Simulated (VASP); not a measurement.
Write the native input for VASP 6.6.1 that does the following.

| Property | Result |
| --- | --- |
| Task | relaxation of cell and atoms |
| Functional | PBEsol |
| Potentials or basis | VASP PAW PBE potentials, release 64 (Cd, Se) |
| Cutoff | 500 eV |
| k mesh | 15 × 15 × 8 |
| Occupations | gaussian, width 0.01 eV |
| Spin | no spin polarisation |
| Target pressure | 40 GPa |
| Dipole correction | no |
| Further INCAR settings | ALGO = Normal; EDIFF = 1e-07; IBRION = 2; EDIFFG = -0.004; NSW = 70; ISIF = 3 |

The structure of CdSe lies in POSCAR:

```
CdSe
1.0
    3.6408320846      0.0000000000      0.0000000000
   -1.8204160423      3.1530530762      0.0000000000
    0.0000000000      0.0000000000      7.1156009618
Cd Se
2 2
Direct
    0.3333333333      0.6666666667      0.0275272930
    0.6666666667      0.3333333333      0.5275272930
    0.3333333333      0.6666666667      0.3574727070
    0.6666666667      0.3333333333      0.8574727070
```

These files were run (other wordings do the same):

INCAR

```
SYSTEM = CdSe
ALGO = Normal
EDIFF = 1E-7
EDIFFG = -0.004
ENCUT = 500
GGA = PS
GGA_COMPAT = .FALSE.
IBRION = 2
ISIF = 3
ISMEAR = 0
LASPH = .TRUE.
LCHARG = .FALSE.
LREAL = .FALSE.
LWAVE = .FALSE.
NELM = 120
NELMIN = 4
NSW = 70
PREC = Accurate
PSTRESS = 400.0
SIGMA = 0.01
```

KPOINTS

```
k-points
0
G
  15 15 8
  0 0 0
```

Potentials or basis: VASP PAW PBE potentials, release 64 (Cd, Se).

Launch:

```bash
$ cat potpaw_PBE.64/Cd/POTCAR potpaw_PBE.64/Se/POTCAR > POTCAR
$ mpirun -np 1 vasp_std > vasp.out
```

It gave:

| Item | Value |
| --- | --- |
| Relaxed volume | 19.06 Å³/atom |
| Relaxed cell | a = 3.463 Å, b = 3.463 Å, c = 7.341 Å, α = 90.00°, β = 90.00°, γ = 120.00° |
| Space group after relaxing (to 0.1 Å) | P6_3mc (No. 186) |
| Energy change on relaxing (the run minimises the enthalpy) | +299.9 meV/atom |
| Ionic steps | 29 |
| Pressure after relaxing | 40.0 GPa |
| Largest force after relaxing | 0.004 eV/Å |
| Band gap on the k mesh | zero (bands 18 and 19 overlap by 0.04 eV) |

Caveat: the cell is relaxed towards a set pressure, so the run minimises the enthalpy, not the energy; semilocal functionals underestimate gaps, and a narrow one can read as zero; the PAW data sets were made with another functional, which shifts forces and pressure a little.

Run time: 53 min on 1 thread of Oxide Virtual Turin-like Processor, with other jobs on the host, peak memory 0.34 GiB.
